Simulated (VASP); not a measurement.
# N2 in VASP: single point with LDA

Aim: the single point of N2 with LDA.

All numbers are computed with VASP 6.6.1; they aren't measurements. Logs are shortened: lines on timing, memory, paths and dates and some standing lists are left out, and cuts for length are marked.

### Step 1. The cell of the first run

The cell holds a molecule in a box, 2 atoms: a = 12.000 Å, b = 12.300 Å, c = 12.600 Å, α = 90.00°, β = 90.00°, γ = 90.00°.

### Step 2. Single point, LDA

Input file INCAR:

```
  PREC = Accurate
  ENCUT = 520
  EDIFF = 1E-6
  ISMEAR = -1
  SIGMA = 0.01
  LREAL = False
  LASPH = True
  NELM = 120
  ALGO = Normal
  ISIF = 2
  LWAVE = False
  LCHARG = False
  NBANDS = 12
  GGA_COMPAT = False
  NELMDL = -8
```

Input file KPOINTS:

```
regular mesh
0
Gamma
  1 1 1
```

Input file POSCAR:

```
N
1.0
   12.0000000000      0.0000000000      0.0000000000
    0.0000000000     12.3000000000      0.0000000000
    0.0000000000      0.0000000000     12.6000000000
N
2
Direct
    0.5000000000      0.5000000000      0.4566257264
    0.5000000000      0.5000000000      0.5433742736
```

Potentials or basis: VASP PAW LDA potentials, release 64 (N).

The run is started by

```console
$ cat potpaw_LDA.64/N/POTCAR > POTCAR
$ mpirun -np 1 vasp_gam > vasp.out
```

OUTCAR:

```text
PREC = Accurate
   ENCUT = 520
   EDIFF = 1E-6
   ISMEAR = -1
   LREAL = False
   LASPH = True
   NELM = 120
   ISIF = 2
   NELMDL = -8

 ion  position               nearest neighbor table
   1  0.500  0.500  0.457-   2 1.09
   2  0.500  0.500  0.543-   1 1.09

  LATTYP: Found a simple orthorhombic cell.
 ALAT       =    12.0000000000
 B/A-ratio  =     1.0250000000
 C/A-ratio  =     1.0500000000

  Lattice vectors:

 A1 = (  12.0000000000,   0.0000000000,   0.0000000000)
 A2 = (   0.0000000000,  12.3000000000,   0.0000000000)
 A3 = (   0.0000000000,   0.0000000000,  12.6000000000)

Analysis of symmetry for initial positions (statically):
=====================================================================
 Subroutine PRICEL returns:
 Original cell was already a primitive cell.

 Routine SETGRP: Setting up the symmetry group for a
 simple orthorhombic supercell.

 Subroutine GETGRP returns: Found  8 space group operations
 (whereof  8 operations were pure point group operations)
 out of a pool of  8 trial point group operations.

The static configuration has the point symmetry D_2h.

Analysis of symmetry for dynamics (positions and initial velocities):
=====================================================================
 Subroutine PRICEL returns:
 Original cell was already a primitive cell.

 Routine SETGRP: Setting up the symmetry group for a
 simple orthorhombic supercell.

 Subroutine GETGRP returns: Found  8 space group operations
 (whereof  8 operations were pure point group operations)
 out of a pool of  8 trial point group operations.

The dynamic configuration has the point symmetry D_2h.

 Subroutine INISYM returns: Found  8 space group operations
 (whereof  8 operations are pure point group operations),
 and found     1 'primitive' translations

----------------------------------------------------------------------------------------

                                     Primitive cell

  volume of cell :    1859.7600

  direct lattice vectors                    reciprocal lattice vectors
    12.000000000  0.000000000  0.000000000     0.083333333  0.000000000  0.000000000
     0.000000000 12.300000000  0.000000000     0.000000000  0.081300813  0.000000000
     0.000000000  0.000000000 12.600000000     0.000000000  0.000000000  0.079365079

  length of vectors
    12.000000000 12.300000000 12.600000000     0.083333333  0.081300813  0.079365079

  position of ions in fractional coordinates (direct lattice)
     0.500000000  0.500000000  0.456625726
     0.500000000  0.500000000  0.543374274

  ion indices of the primitive-cell ions
   primitive index   ion index
                 1           1
                 2           2

----------------------------------------------------------------------------------------

 KPOINTS: regular mesh

Automatic generation of k-mesh.
 Grid dimensions read from file:
 generate k-points for:    1    1    1

 Generating k-lattice:

  Cartesian coordinates                     Fractional coordinates (reciprocal lattice)
     0.083333333  0.000000000  0.000000000     1.000000000  0.000000000  0.000000000
     0.000000000  0.081300813  0.000000000     0.000000000  1.000000000  0.000000000
     0.000000000  0.000000000  0.079365079     0.000000000  0.000000000  1.000000000

  Length of vectors
     0.083333333  0.081300813  0.079365079

  Shift w.r.t. Gamma in fractional coordinates (k-lattice)
     0.000000000  0.000000000  0.000000000

 Subroutine IBZKPT returns following result:
 ===========================================

 Found      1 irreducible k-points:

 Following reciprocal coordinates:
            Coordinates               Weight
  0.000000  0.000000  0.000000      1.000000
   k-points           NKPTS =      1   k-points in BZ     NKDIM =      1   number of bands    NBANDS=     12
   number of dos      NEDOS =    301   number of ions     NIONS =      2
   total plane-waves  NPLWV = 829440
   dimension x,y,z NGX =    90 NGY =   96 NGZ =   96
   dimension x,y,z NGXF=   180 NGYF=  192 NGZF=  192
   ions per type =               2
   NGX,Y,Z   is equivalent  to a cutoff of  12.47, 12.98, 12.67 a.u.
   NGXF,Y,Z  is equivalent  to a cutoff of  24.94, 25.95, 25.33 a.u.
 SYSTEM =  unknown system
   PREC   = accura    normal or accurate (medium, high low for compatibility)
   ISTART =      0    job   : 0-new  1-cont  2-samecut
   ICHARG =      2    charge: 1-file 2-atom 10-const
   ISPIN  =      1    spin polarized calculation?
   LNONCOLLINEAR =      F non collinear calculations
   LSORBIT =      F    spin-orbit coupling
   LASPH  =      T    aspherical Exc in radial PAW
   ENCUT  =  520.0 eV  38.22 Ry    6.18 a.u.  22.31 22.87 23.43*2*pi/ulx,y,z
   NELM   =    120;   NELMIN=  2; NELMDL= -8     # of ELM steps
   EDIFF  = 0.1E-05   stopping-criterion for ELM
   LREAL  =      F    real-space projection
   EDIFFG = 0.1E-04   stopping-criterion for IOM
   NSW    =      0    number of steps for IOM
   IBRION =     -1    ionic relax: 0-MD 1-quasi-New 2-CG
   NFREE  =      0    steps in history (QN), initial steepest desc. (CG)
   ISIF   =      2    stress and relaxation
   ISYM   =      2    0-nonsym 1-usesym 2-fastsym
   POTIM  = 0.5000    time-step for ionic-motion
   TEBEG  =    0.0;   TEEND  =   0.0 temperature during run
   PSTRESS=    0.0 pullay stress
   NELECT =      10.0000    total number of electrons
   NUPDOWN=      -1.0000    fix difference up-down
   EMIN   =  10.00;   EMAX   =-10.00  energy-range for DOS
   EFERMI =   0.00;   METHOD = LEGACY
   ISMEAR =    -1;   SIGMA  =   0.01  broadening in eV -4-tet -1-fermi 0-gaus
   EFERMI_NEDOS =   21; number of points for ismear=-14 and -15
   IALGO  =     38    algorithm
   IMIX   =      4    mixing-type and parameters
     AMIX     =   0.40;   BMIX     =  1.00
     AMIX_MAG =   1.60;   BMIX_MAG =  1.00
  volume/ion in A,a.u.               =     929.88      6275.14
  Fermi-wavevector in a.u.,A,eV,Ry     =   0.286807  0.541986  1.119189  0.082258
  Thomas-Fermi vector in A             =   1.141954
   LORBIT       =      0    0 simple, 1 ext, 2 COOP (PROOUT), +10 PAW based schemes
   GGA     = CA    functional components
   LHFCALC =     F    Hartree Fock is set to
   AEXX    =    0.0000 exact exchange contribution
   IVDW    =     0    specifies the selected vdW correction
   LEPSILON=     F    determine dielectric tensor
   LRPA    =     F    only Hartree local field effects (RPA)
 non-spin polarized calculation
  energy-cutoff  :      520.00
  volume of cell :     1859.76
 maximum number of plane-waves:     25042
 NGX is ok and might be reduce to    90

 number of electron      10.0000000 magnetization

 Free energy of the ion-electron system (eV)
  ---------------------------------------------------
  ext. energy  EPLUGINS =         0.00000000
  ---------------------------------------------------
  free energy    TOTEN  =       -17.48220661 eV

  energy without entropy =      -17.48220661  energy(sigma->0) =      -17.48220661

 E-fermi : -10.0300     XC(G=0):  -0.3322

 val. band max:      -10.2964582381   @ k =   0.0000   0.0000   0.0000
 cond. band min:      -2.0867042414   @ k =   0.0000   0.0000   0.0000
 fundamental gap:      8.2097539966
 Fermi energy:       -10.0300377072

 k-point     1 :       0.0000    0.0000    0.0000
  band No.  band energies     occupation
      1     -28.4443      2.00000
      2     -13.2758      2.00000
      3     -11.8887      2.00000
      4     -11.8887      2.00000
      5     -10.2965      2.00000
      6      -2.0867      0.00000
      7      -2.0867      0.00000
      8      -0.1221      0.00000
      9       0.7532      0.00000
     10       0.7975      0.00000
     11       0.7993      0.00000
     12       0.8409      0.00000

------------------------ aborting loop because EDIFF is reached ----------------------------------------

  FORCE on cell =-STRESS in cart. coord.  units (eV):
  Direction    XX          YY          ZZ          XY          YZ          ZX
  --------------------------------------------------------------------------------------
  -------------------------------------------------------------------------------------
  Total       -0.0384176     -0.0392409      1.6852884     -0.0000000      0.0000000      0.0000000
  in kB       -0.0330966     -0.0338059      1.4518706     -0.0000000      0.0000000      0.0000000
  external PRESSURE =       0.4616560 kB  Pullay stress =       0.0000000 kB

 VOLUME and BASIS-vectors are now :
 -----------------------------------------------------------------------------
  energy-cutoff  :      520.00
  volume of cell :     1859.76
      direct lattice vectors                 reciprocal lattice vectors
    12.000000000  0.000000000  0.000000000     0.083333333  0.000000000  0.000000000
     0.000000000 12.300000000  0.000000000     0.000000000  0.081300813  0.000000000
     0.000000000  0.000000000 12.600000000     0.000000000  0.000000000  0.079365079

 POSITION                                       TOTAL-FORCE (eV/Angst)
 -----------------------------------------------------------------------------------
      6.00000      6.15000      5.75348         0.000000      0.000000     -1.569976
      6.00000      6.15000      6.84652         0.000000      0.000000      1.569976
 -----------------------------------------------------------------------------------
    total drift:                                0.000000     -0.000000      0.000000

  FREE ENERGIE OF THE ION-ELECTRON SYSTEM (eV)
  ---------------------------------------------------
  free  energy   TOTEN  =       -17.4822066075 eV

  energy  without entropy=      -17.4822066075  energy(sigma->0) =      -17.48220661
```

It took 77 s on 1 thread of Intel Xeon 8481C, shared host; peak memory 0.8 GiB.

What came out:

```
Free energy                     : -17.4822 eV
Largest force                   : 1.570 eV/Å
Gap between the frontier levels : 8.21 eV
```

Forces on the atoms (eV/Å):
```
N    0.000  0.000 -1.570
N    0.000  0.000  1.570
```

Levels at points of the mesh, in eV from the valence-band top:
| k point | band 3 | band 4 | band 5 | band 6 | band 7 | band 8 |
| --- | --- | --- | --- | --- | --- | --- |
| (0.00, 0.00, 0.00) | -1.59 | -1.59 | 0.00 | 8.21 | 8.21 | 10.17 |

Caveat: the standard files for N, O and F lose accuracy on very short bonds.
